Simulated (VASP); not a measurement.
Write the native input for VASP 6.6.1 that does the following.

- Task: single point
- Functional: PBE
- Potentials or basis: VASP PAW PBE potentials, release 64 (Na_pv, Ta_pv, O)
- Cutoff: 520 eV
- k mesh: 1 × 1 × 1
- Occupations: fermi-dirac, width 0.05 eV
- Spin: no spin polarisation
- Dipole correction: no
- Further INCAR settings: LREAL = Auto; ALGO = Normal; EDIFF = 1e-06; NBANDS = 166

The structure of Na7Ta8O24 (a cell with a defect) lies in POSCAR:

```
Na7Ta8O24
1.0
    0.0000000000      8.0102090000      5.6441830000
    5.7149840000      0.0000000000      5.6441830000
    5.7149840000      8.0102090000      0.0000000000
Na Ta O
7 8 24
Direct
    0.8885847311      0.0640420707      0.3715322022
    0.6591044001      0.3761029984      0.0679927331
    0.1258920916      0.3864938463      0.5921790599
    0.2858977801      0.1755861937      0.8622994766
    0.3198937366      0.6568109521      0.8204635250
    0.0923197894      0.8456547590      0.6092224550
    0.8280423813      0.6002422792      0.4151586388
   -0.0367409937     -0.0061704427     -0.0137071282
    0.2156029893      0.7737696090      0.2392166041
   -0.0407009130      0.5065610738     -0.0122814748
    0.2494527389      0.2653781942      0.2249293903
    0.4933303569      0.5153187248      0.4608519871
    0.7150436313      0.2561686770      0.7269661839
    0.4906169506      0.0092250992      0.4750632208
    0.6934213014      0.7537677781      0.7658165287
    0.0779199274      0.9166084215      0.1179176594
    0.3767683080      0.6876018586      0.3091813345
    0.3393773367      0.1615454718      0.3746240083
    0.1294559415      0.4197289450      0.0403773300
    0.9565388049      0.2847391622     -0.0416063730
    0.1993371539      0.5209442403      0.2200027160
    0.7079235254      0.9897180997      0.1924899345
    0.9525376341      0.2803777409      0.4669384370
    0.5594053300      0.2610854301      0.4056880902
    0.1880503230      0.0413008514      0.2366701805
    0.7695094019      0.5282514964      0.2293534243
    0.4554791073      0.2350016939     -0.0346161810
    0.5534401258      0.4073543771      0.6328585088
    0.8458021364      0.1153112789      0.8331428200
    0.8255357417      0.6299804951      0.8780902186
    0.6636355289      0.9014271205      0.5501779933
    0.5164136448      0.7579780608      0.4684295722
    0.7584486530      0.9898468930      0.6749346707
    0.2416779029      0.5053212642      0.6644282924
    0.4360646034      0.7730917971      0.9621011623
    0.0284625249      0.7796083686      0.8967567796
    0.7187454043      0.4938304459      0.7307049159
    0.2350843004      0.0374086362      0.7053405999
   -0.0129170783      0.7079158053      0.4557269975
```

The input as run:

INCAR

```
ALGO = Normal
EDIFF = 1E-6
ENCUT = 520
GGA = PE
GGA_COMPAT = False
ISIF = 2
ISMEAR = -1
LASPH = True
LCHARG = False
LREAL = Auto
LWAVE = False
NBANDS = 166
NELM = 120
PREC = Accurate
SIGMA = 0.05
```

KPOINTS

```
k-points
0
Gamma
  1 1 1
```

Potentials or basis: VASP PAW PBE potentials, release 64 (Na_pv, Ta_pv, O).

Run with:

```bash
$ cat potpaw_PBE.64/Na_pv/POTCAR potpaw_PBE.64/Ta_pv/POTCAR potpaw_PBE.64/O/POTCAR > POTCAR
$ mpirun -np 1 vasp_gam > vasp.out
```

Results of the run:

```json
{
  "Pressure": "-4.8 GPa",
  "Largest force": "3.402 eV/Å",
  "Band gap on the k mesh": "zero (an odd number of electrons rules out a gap without spin polarisation)"
}
```

Caveat: the k points lie up to 0.88 Å⁻¹ apart, too coarse for converged energies and pressures of a metal; the atoms stand as in a frame of molecular dynamics; spin-orbit coupling is left out, which moves the levels of the heavy elements; an odd number of electrons without spin polarisation forces a metal; a magnetic or distorted state may lie lower.

Wall time 5.2 min on 1 thread of Intel(R) Xeon(R) Processor (Emerald Rapids) (shared host), peak memory 0.73 GiB.
